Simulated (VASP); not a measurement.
A run of VASP 6.6.1:

The input INCAR:

```
SYSTEM = CdTe
PREC = Accurate ; ENCUT = 500
EDIFF = 1E-6 ; ISMEAR = 0
SIGMA = 0.02 ; LREAL = .False.
LASPH = .True. ; NELM = 120
ALGO = Normal ; ISIF = 2
LWAVE = .False. ; LCHARG = .False.
GGA = PE ; NBANDS = 16
GGA_COMPAT = .False.
```

KPOINTS

```
Automatic mesh
0
Gamma
  8 8 8
  0 0 0
```

Contents of POSCAR:

```
CdTe
1.0
    0.0184774028      3.3242107250      3.2902493692
    3.3242107250      0.0184774028      3.2902493692
    3.3426881278      3.3426881278      0.0000000000
Cd Te
1 1
Direct
    0.0010619358      0.0010619358     -0.0010619358
    0.2489380642      0.2489380642      0.2510619358
```

Potentials or basis: VASP PAW PBE potentials, release 64 (Cd, Te).

The run is started by

```bash
$ cat potpaw_PBE.64/Cd/POTCAR potpaw_PBE.64/Te/POTCAR > POTCAR
$ mpirun -np 1 vasp_std > vasp.out
```

Hardware: 1 thread of Intel Xeon 8259CL, on a shared host.

Question: Estimate the wall time of this run.

Answer: Wall time 2.5 min on 1 thread of Intel Xeon 8259CL (shared host), peak memory 0.28 GiB. Counts: scf iterations 12, k points 95.
